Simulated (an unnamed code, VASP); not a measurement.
# InSb: VASP beside the unnamed code

Contents of INCAR:

```
SYSTEM = InSb
ALGO     = Normal         ! electronic algorithm
DIPOL    = 0.5 0.5 0.377
EDIFF    = 1E-6           ! SCF threshold, eV
ENCUT    = 400            ! plane-wave cutoff, eV
GGA      = PE             ! functional
GGA_COMPAT= .False.      
IDIPOL   = 3            
ISIF     = 2              ! what is computed and relaxed
ISMEAR   = 0              ! smearing method
IVDW     = 12             ! dispersion correction
LASPH    = .True.         ! aspherical terms in the spheres
LCHARG   = .True.         ! write CHGCAR
LDIPOL   = .True.       
LELF     = .True.         ! ELF
LREAL    = .False.        ! projectors in reciprocal space
LVACPOTAV= .True.       
LVHAR    = .True.       
LWAVE    = .False.        ! write WAVECAR
NBANDS   = 26             ! bands
NELM     = 120            ! most SCF steps
NELMDL   = -8           
PREC     = Accurate       ! precision mode
SIGMA    = 0.05           ! smearing width, eV
```

KPOINTS

```
k-points
0
Gamma
  6 6 1
  0 0 0
```

File POSCAR:

```
InSb
1.0
    4.6453220953      0.0000000000      0.0000000000
   -2.3226610477      4.0229669433      0.0000000000
    0.0000000000      0.0000000000     19.0491157136
In Sb
2 2
Direct
    0.3333333333      0.6666666667      0.2768925307
    0.0000000000      1.8888888889      0.5170379487
    0.6666666667      0.3333333333      0.2362314381
    0.3333333333      1.5555555556      0.4763768562
```

Input for the unnamed code:

```yaml
crystal:
  lattice:
    - [4.6453220953, 0.0, 0.0]
    - [-2.3226610477, 4.0229669433, 0.0]
    - [0.0, 0.0, 19.0491157136]
  atoms:
    - { symbol: In, position: [0.3333333333, 0.6666666667, 0.2768925307] }
    - { symbol: Sb, position: [0.6666666667, 0.3333333333, 0.2362314381] }
    - { symbol: In, position: [0.0, 1.8888888889, 0.5170379487] }
    - { symbol: Sb, position: [0.3333333333, 1.5555555556, 0.4763768562] }
basis:
  ecutwfc: 420
kpoints:
  mp_grid: { grid: [6, 6, 1] }
hamiltonian:
  xc: pbe
  pseudopotentials: { kind: paw, paw: { folder: soft_1 } }
  dispersion: d3bj
scf:
  occupations: { method: gaussian, width: 0.05 }
output:
  forces: true
  eigenvalues: true
  write_density: true
  write_potential: true
  elf: true
  volumetric_format: npy
efield:
  axis: 3
  dipole_correction: true
  ramp_width: 0.04
```

Alike in both runs: task single point; functional PBE; dispersion D3(BJ); k mesh 6 × 6 × 1; occupations gaussian, width 0.05 eV; no spin polarisation.

|  | VASP | unnamed code |
| --- | --- | --- |
| version | VASP 6.6.1 | unnamed code |
| potentials or method | VASP PAW PBE potentials, release 64 (In_d, Sb), cutoff 400 eV | scalar-relativistic, plane waves, PAW |
| valence electrons in the cell | 36 | 56 |

The unnamed code gave:

| Item | Value |
| --- | --- |
| gap on the k mesh at the Fermi level (eV) | 0.07 |
| least direct gap on the mesh (eV) | 0.07 |
| rms of the force components (eV/Å) | 0.132 |

Problem. What did VASP give for the same quantities?

Solution. gap on the k mesh at the Fermi level (eV): 0.06; least direct gap on the mesh (eV): 0.06; rms of the force components (eV/Å): 0.134.

VASP's potentials hold 36 valence electrons a cell and the unnamed code's 56, so a difference there can come from the potentials and not from the codes. The unnamed code's warnings: xc potential rough in thin density.

Spin-orbit coupling is off throughout.

Time and hardware:

- unnamed code: 26 s of wall time on 1 thread of an Arm Neoverse V2, started by `dft run input.yaml --threads 1 --pin off --max-ram 3072MiB --backend cpu --events-out ev --progress --plain --runs-dir out`.

Each time is that of a single run on a host shared with other jobs, which can slow it. A time includes anything else that the run computed. The unnamed code was a development build. These times show the scale of the cost.
